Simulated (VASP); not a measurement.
CsI: single point with PBE

Crystal: CsI.

```
Cs I
1.0
     0.00000    3.92734    3.92734
     3.92734    0.00000    3.92734
     3.92734    3.92734    0.00000
Cs I
1 1
Direct
  0.00000 0.00000 0.00000
  0.50000 0.50000 0.50000
```

```
Program                : VASP 6.6.1
Task                   : single point
Functional             : PBE
Potentials or basis    : VASP PAW PBE potentials, release 64 (Cs_sv, I)
Cutoff                 : 500 eV
k mesh                 : 6 × 6 × 6
Occupations            : gaussian, width 0.02 eV
Spin                   : no spin polarisation
Dipole correction      : no
Further INCAR settings : ALGO = Normal; EDIFF = 1e-06; NBANDS = 15
```

```
Pressure               : 0.0 GPa
Band gap on the k mesh : 3.86 eV
```

Levels at points of the mesh, in eV from the valence-band top:
```
           k point  band 5  band 6  band 7  band 8  band 9  band 10  band 11  band 12
(0.00, 0.00, 0.00)   -6.79    0.00    0.00    0.00    3.86     5.67     5.67     5.67
(0.50, 0.00, 0.00)   -6.75   -0.75   -0.31   -0.31    5.83     6.29     7.31     7.31
(0.50, 0.50, 0.00)   -6.85   -0.29   -0.10   -0.10    4.50     5.82     6.95     7.29
```

Wall time 30 s on 1 thread of Intel(R) Xeon(R) Platinum 8259CL CPU @ 2.50GHz (Skylake/Cascade Lake), on a shared host, peak memory 0.26 GiB.

Caveat: spin-orbit coupling is left out, which moves the levels of the heavy elements.
